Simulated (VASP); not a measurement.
# PbS: single point with r2SCAN+D3(BJ)

Crystal: PbS.

```xyz
2
Lattice="0.0000 2.8883 2.8883 2.8883 0.0000 2.8883 2.8883 2.8883 0.0000" Properties=species:S:1:pos:R:3 pbc="T T T"
Pb    0.0000    0.0000    0.0000
S     2.8883    2.8883    2.8883
```

- Program: VASP 6.6.1
- Task: single point
- Functional: r2SCAN
- Dispersion: D3(BJ)
- Potentials or basis: VASP PAW PBE potentials, release 64 (Pb_d, S)
- Cutoff: 550 eV
- k mesh: 10 × 10 × 10
- Occupations: gaussian, width 0.05 eV
- Spin: no spin polarisation

```yaml
Pressure: 6.0 GPa
Band_gap_on_the_k_mesh: 0.27 eV
Dispersion_energy_per_atom: -0.178 eV
```

Levels at points of the mesh, in eV from the valence-band top:
```csv
k point,band 6,band 7,band 8,band 9,band 10,band 11,band 12,band 13,band 14,band 15
"(0.00, 0.00, 0.00)",-15.14,-6.07,-2.91,-2.91,-2.91,5.66,5.66,5.66,6.78,6.78
"(0.50, 0.00, 0.00)",-13.68,-9.79,-2.43,-2.43,0.00,0.27,1.84,1.84,9.15,10.32
"(0.50, 0.50, 0.00)",-13.03,-7.64,-6.27,-4.32,-4.32,3.65,6.17,6.28,6.28,11.61
```

It took 87 s on 1 thread of Intel Xeon 8481C (shared host), peak memory 0.22 GiB.

Caveat: the cell stands under pressure; the PAW data sets were made with another functional, which shifts forces and pressure a little; spin-orbit coupling is left out, which moves the levels of the heavy elements. A k mesh can miss the band edges.
